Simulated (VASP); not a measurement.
# Cr (Im-3m) in VASP: further runs, part 2 of 3

VASP 6.6.1.

## (3) Single point, PBE

INCAR reads:

```
SYSTEM = Cr
PREC     = Accurate       ! precision mode
ENCUT    = 520            ! plane-wave cutoff, eV
EDIFF    = 1E-6           ! SCF threshold, eV
ISMEAR   = 1              ! smearing method
SIGMA    = 0.6            ! smearing width, eV
LREAL    = .FALSE.        ! projectors in reciprocal space
LASPH    = .TRUE.         ! aspherical terms in the spheres
NELM     = 60             ! most SCF steps
ALGO     = Normal         ! electronic algorithm
ISIF     = 2              ! what is computed and relaxed
LWAVE    = .FALSE.        ! write WAVECAR
LCHARG   = .FALSE.        ! write CHGCAR
GGA      = PE             ! functional
NBANDS   = 12             ! bands
```

KPOINTS reads:

```
regular mesh
0
G
  15 15 15
  0 0 0
```

POSCAR reads:

```
Cr
1.0
   -1.4243177237      1.4243177237      1.4243177237
    1.4243177237     -1.4243177237      1.4243177237
    1.4243177237      1.4243177237     -1.4243177237
Cr
1
Direct
    0.0000000000      0.0000000000      0.0000000000
```

Potentials or basis: VASP PAW PBE potentials, release 64 (Cr_pv).

On the command line:

```
> cat potpaw_PBE.64/Cr_pv/POTCAR > POTCAR
> mpirun -np 1 vasp_std > vasp.out
```

Run time: 8.2 s. Hardware: 1 thread of Intel Xeon 6975P-C, shared host; peak memory 0.13 GiB.

Results (log left out):

| Quantity | Value |
| --- | --- |
| Free energy | -9.5057 eV |
| Pressure | -1.2 GPa |
| Band gap on the k mesh | zero (band 6 reaches 13.27 eV, above the bottom of band 7 at 10.05 eV) |

Levels at points of the mesh, in eV from the Fermi level:
```tsv
k point	band 2	band 3	band 4	band 5	band 6	band 7	band 8	band 9	band 10	band 11
(0.00, 0.00, 0.00)	-42.74	-42.74	-7.86	-0.92	-0.92	-0.92	1.14	1.14	7.10	22.30
```

Caveat: the run has no spin polarisation.

## (4) Single point, PBE

INCAR reads:

```
SYSTEM = Cr
PREC     = Accurate       ! precision mode
ENCUT    = 520            ! plane-wave cutoff, eV
EDIFF    = 1E-6           ! SCF threshold, eV
ISMEAR   = 1              ! smearing method
SIGMA    = 1.0            ! smearing width, eV
LREAL    = .False.        ! projectors in reciprocal space
LASPH    = .True.         ! aspherical terms in the spheres
NELM     = 100            ! most SCF steps
ALGO     = Normal         ! electronic algorithm
ISIF     = 2              ! what is computed and relaxed
LWAVE    = .False.        ! write WAVECAR
LCHARG   = .False.        ! write CHGCAR
GGA      = PE             ! functional
NBANDS   = 12             ! bands
```

KPOINTS reads:

```
Automatic mesh
0
Gamma
  15 15 15
  0 0 0
```

POSCAR is that of step 3.

Potentials or basis: VASP PAW PBE potentials, release 64 (Cr_pv).

On the command line:

```
> cat potpaw_PBE.64/Cr_pv/POTCAR > POTCAR
> mpirun -np 1 vasp_std > vasp.out
```

OUTCAR:

```text
SYSTEM = Cr
   PREC = Accurate
   ENCUT = 520
   EDIFF = 1E-6
   ISMEAR = 1
   LREAL = .False.
   LASPH = .True.
   NELM = 100
   ISIF = 2
   GGA = PE

 ion  position               nearest neighbor table
   1  0.000  0.000  0.000-

  LATTYP: Found a body centered cubic cell.
 ALAT       =     2.8486354474

  Lattice vectors:

 A1 = (  -1.4243177237,   1.4243177237,   1.4243177237)
 A2 = (   1.4243177237,  -1.4243177237,   1.4243177237)
 A3 = (   1.4243177237,   1.4243177237,  -1.4243177237)

Analysis of symmetry for initial positions (statically):
=====================================================================
 Subroutine PRICEL returns:
 Original cell was already a primitive cell.

 Routine SETGRP: Setting up the symmetry group for a
 body centered cubic supercell.

 Subroutine GETGRP returns: Found 48 space group operations
 (whereof 48 operations were pure point group operations)
 out of a pool of 48 trial point group operations.

The static configuration has the point symmetry O_h .

Analysis of symmetry for dynamics (positions and initial velocities):
=====================================================================
 Subroutine PRICEL returns:
 Original cell was already a primitive cell.

 Routine SETGRP: Setting up the symmetry group for a
 body centered cubic supercell.

 Subroutine GETGRP returns: Found 48 space group operations
 (whereof 48 operations were pure point group operations)
 out of a pool of 48 trial point group operations.

The dynamic configuration has the point symmetry O_h .

 Subroutine INISYM returns: Found 48 space group operations
 (whereof 48 operations are pure point group operations),
 and found     1 'primitive' translations

----------------------------------------------------------------------------------------

                                     Primitive cell

  volume of cell :      11.5579

  direct lattice vectors                    reciprocal lattice vectors
    -1.424317724  1.424317724  1.424317724     0.000000000  0.351045270  0.351045270
     1.424317724 -1.424317724  1.424317724     0.351045270  0.000000000  0.351045270
     1.424317724  1.424317724 -1.424317724     0.351045270  0.351045270  0.000000000

  length of vectors
     2.466990664  2.466990664  2.466990664     0.496452982  0.496452982  0.496452982

  position of ions in fractional coordinates (direct lattice)
     0.000000000  0.000000000  0.000000000

  ion indices of the primitive-cell ions
   primitive index   ion index
                 1           1

----------------------------------------------------------------------------------------

 KPOINTS: Automatic mesh

Automatic generation of k-mesh.
 Grid dimensions read from file:
 generate k-points for:   15   15   15

 Generating k-lattice:

  Cartesian coordinates                     Fractional coordinates (reciprocal lattice)
     0.000000000  0.023403018  0.023403018     0.066666667  0.000000000  0.000000000
     0.023403018  0.000000000  0.023403018     0.000000000  0.066666667  0.000000000
     0.023403018  0.023403018  0.000000000     0.000000000  0.000000000  0.066666667

  Length of vectors
     0.033096865  0.033096865  0.033096865

  Shift w.r.t. Gamma in fractional coordinates (k-lattice)
     0.000000000  0.000000000  0.000000000

 Subroutine IBZKPT returns following result:
 ===========================================

 Found    120 irreducible k-points:

 Following reciprocal coordinates:
            Coordinates               Weight
  0.000000  0.000000  0.000000      1.000000
  0.066667  0.000000  0.000000     12.000000
  0.133333  0.000000  0.000000     12.000000
  0.200000  0.000000  0.000000     12.000000
  0.266667  0.000000  0.000000     12.000000
  0.333333  0.000000  0.000000     12.000000
[... 16 lines left out ...]
  0.333333  0.200000 -0.000000     48.000000
  0.400000  0.200000  0.000000     24.000000
 [... further k-points ...]
   k-points           NKPTS =    120   k-points in BZ     NKDIM =    120   number of bands    NBANDS=     12
   number of dos      NEDOS =    301   number of ions     NIONS =      1
   total plane-waves  NPLWV =   5832
   dimension x,y,z NGX =    18 NGY =   18 NGZ =   18
   dimension x,y,z NGXF=    36 NGYF=   36 NGZF=   36
   ions per type =               1
   NGX,Y,Z   is equivalent  to a cutoff of  12.13, 12.13, 12.13 a.u.
   NGXF,Y,Z  is equivalent  to a cutoff of  24.26, 24.26, 24.26 a.u.
 SYSTEM =  Cr
   PREC   = accura    normal or accurate (medium, high low for compatibility)
   ISTART =      0    job   : 0-new  1-cont  2-samecut
   ICHARG =      2    charge: 1-file 2-atom 10-const
   ISPIN  =      1    spin polarized calculation?
   LNONCOLLINEAR =      F non collinear calculations
   LSORBIT =      F    spin-orbit coupling
   LASPH  =      T    aspherical Exc in radial PAW
   ENCUT  =  520.0 eV  38.22 Ry    6.18 a.u.   4.59  4.59  4.59*2*pi/ulx,y,z
   NELM   =    100;   NELMIN=  2; NELMDL= -5     # of ELM steps
   EDIFF  = 0.1E-05   stopping-criterion for ELM
   LREAL  =      F    real-space projection
   EDIFFG = 0.1E-04   stopping-criterion for IOM
   NSW    =      0    number of steps for IOM
   IBRION =     -1    ionic relax: 0-MD 1-quasi-New 2-CG
   NFREE  =      0    steps in history (QN), initial steepest desc. (CG)
   ISIF   =      2    stress and relaxation
   ISYM   =      2    0-nonsym 1-usesym 2-fastsym
   POTIM  = 0.5000    time-step for ionic-motion
   TEBEG  =    0.0;   TEEND  =   0.0 temperature during run
   PSTRESS=    0.0 pullay stress
   NELECT =      12.0000    total number of electrons
   NUPDOWN=      -1.0000    fix difference up-down
   EMIN   =  10.00;   EMAX   =-10.00  energy-range for DOS
   EFERMI =   0.00;   METHOD = LEGACY
   ISMEAR =     1;   SIGMA  =   1.00  broadening in eV -4-tet -1-fermi 0-gaus
   EFERMI_NEDOS =   21; number of points for ismear=-14 and -15
   IALGO  =     38    algorithm
   IMIX   =      4    mixing-type and parameters
     AMIX     =   0.40;   BMIX     =  1.00
     AMIX_MAG =   1.60;   BMIX_MAG =  1.00
  volume/ion in A,a.u.               =      11.56        78.00
  Fermi-wavevector in a.u.,A,eV,Ry     =   1.657709  3.132616 37.388811  2.748000
  Thomas-Fermi vector in A             =   2.745415
   LORBIT       =      0    0 simple, 1 ext, 2 COOP (PROOUT), +10 PAW based schemes
   GGA     = PE    functional components
   LHFCALC =     F    Hartree Fock is set to
   AEXX    =    0.0000 exact exchange contribution
   IVDW    =     0    specifies the selected vdW correction
   LEPSILON=     F    determine dielectric tensor
   LRPA    =     F    only Hartree local field effects (RPA)
 non-spin polarized calculation
 Methfessel and Paxton  Order N= 1 SIGMA  =   1.00
  energy-cutoff  :      520.00
  volume of cell :       11.56
 maximum number of plane-waves:       324
   NGX =  9   NGY =  9   NGZ =  9

 number of electron      11.9999993 magnetization

 Free energy of the ion-electron system (eV)
  ---------------------------------------------------
  ext. energy  EPLUGINS =         0.00000000
  ---------------------------------------------------
  free energy    TOTEN  =        -9.46046416 eV

  energy without entropy =       -9.62240046  energy(sigma->0) =       -9.51444293

 E-fermi :  10.8974     XC(G=0): -13.6711

 val. band max:       10.8889992417   @ k =  -0.4667   0.4667   0.0667
 cond. band min:      10.9247231036   @ k =  -0.1333   0.2000   0.0667
 fundamental gap:      0.0357238619
 Fermi energy:        10.8973941894

 k-point     1 :       0.0000    0.0000    0.0000
  band No.  band energies     occupation
      1     -31.7818      2.00000
      2     -31.7818      2.00000
      3     -31.7818      2.00000
      4       3.1079      2.00000
      5      10.0405      2.00641
      6      10.0405      2.00641
      7      10.0405      2.00641
      8      12.0911     -0.07061
      9      12.0911     -0.07061
     10      18.0502     -0.00000
     11      33.2625      0.00000
     12      33.2625      0.00000

 k-point     2 :       0.0667    0.0000    0.0000
  band No.  band energies     occupation
      1     -31.8231      2.00000
      2     -31.7944      2.00000
      3     -31.7820      2.00000
      4       3.3028      2.00000
      5       9.9653      2.03314
      6      10.0276      2.01161
      7      10.1723      1.93666
      8      12.0075     -0.06621
      9      12.0965     -0.07071
     10      18.0501     -0.00000
     11      32.8025      0.00000
     12      33.2025      0.00000
[... 316 lines left out ...]
 k-point    24 :       0.4000    0.2000    0.0000
  band No.  band energies     occupation
      1     -32.5808      2.00000
      2     -32.1981      2.00000
      3     -31.8725      2.00000
      4       7.4155      2.00001
      5       8.5994      2.00544
      6       9.8323      2.06127
      7      12.0414     -0.06868
      8      12.6826     -0.03001
      9      16.6550     -0.00000
     10      18.0431     -0.00000
     11      20.7853     -0.00000
     12      24.8567     -0.00000

 [... further k-points ...]
[... 5 lines left out ...]
  --------------------------------------------------------------------------------------
  -------------------------------------------------------------------------------------
  Total       -0.2105703     -0.2105703     -0.2105703     -0.0000000      0.0000000      0.0000000
  in kB      -29.1895287    -29.1895287    -29.1895287     -0.0000000      0.0000000      0.0000000
  external PRESSURE =     -29.1895287 kB  Pullay stress =       0.0000000 kB

 VOLUME and BASIS-vectors are now :
 -----------------------------------------------------------------------------
  energy-cutoff  :      520.00
  volume of cell :       11.56
      direct lattice vectors                 reciprocal lattice vectors
    -1.424317724  1.424317724  1.424317724     0.000000000  0.351045270  0.351045270
     1.424317724 -1.424317724  1.424317724     0.351045270  0.000000000  0.351045270
     1.424317724  1.424317724 -1.424317724     0.351045270  0.351045270  0.000000000

 POSITION                                       TOTAL-FORCE (eV/Angst)
 -----------------------------------------------------------------------------------
      0.00000      0.00000      0.00000        -0.000000     -0.000000      0.000000
 -----------------------------------------------------------------------------------
    total drift:                                0.000000      0.000000      0.000000

  FREE ENERGIE OF THE ION-ELECTRON SYSTEM (eV)
  ---------------------------------------------------
  free  energy   TOTEN  =        -9.4604641593 eV

  energy  without entropy=       -9.6224004648  energy(sigma->0) =       -9.51444293
```

Run time: 8.7 s. Hardware: 1 thread of Intel Xeon 6975P-C, shared host; peak memory 0.13 GiB.

What came out:

* Free energy: -9.4605 eV
* Pressure: -2.9 GPa
* Band gap on the k mesh: zero (band 6 reaches 13.26 eV, above the bottom of band 7 at 10.04 eV)

Caveat: the run has no spin polarisation.

(Continued in part 3 of 3.)
